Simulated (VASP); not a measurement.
# PbO2: single point with PBE

System: PbO2, a slab with vacuum.

```
CELL_PARAMETERS angstrom
3.41352 0.00000 0.00000
-1.70676 2.95620 0.00000
0.00000 0.00000 28.78876
ATOMIC_POSITIONS crystal
Pb 0.00000 0.00000 0.31262
O 0.33333 0.66667 0.34951
O 0.66667 0.33333 0.27574
```

| Property | Result |
| --- | --- |
| Program | VASP 6.6.1 |
| Task | single point |
| Functional | PBE |
| Potentials or basis | VASP PAW PBE potentials, release 64 (Pb_d, O) |
| Cutoff | 520 eV |
| k mesh | 12 × 12 × 1 |
| Occupations | fermi-dirac, width 0.02 eV |
| Spin | no spin polarisation |

| Item | Value |
| --- | --- |
| Largest force | 0.033 eV/Å |
| Band gap on the k mesh | 1.26 eV (least direct gap 1.61 eV) |

Forces on the atoms (eV/Å):
```
Pb   0.000  0.000  0.000
O    0.000  0.000  0.033
O    0.000  0.000 -0.033
```

Levels at points of the mesh, in eV from the valence-band top:
| k point | band 11 | band 12 | band 13 | band 14 | band 15 | band 16 |
| --- | --- | --- | --- | --- | --- | --- |
| (0.00, 0.00, 0.00) | -0.53 | -0.35 | -0.35 | 1.26 | 5.17 | 7.79 |
| (0.50, 0.00, 0.00) | -1.09 | -0.16 | -0.03 | 3.23 | 6.70 | 9.23 |

Run time: 8.6 min on 1 thread of Intel Xeon 8259CL, on a shared host, peak memory 0.45 GiB.

Caveat: spin-orbit coupling is left out, which moves the levels of the heavy elements.
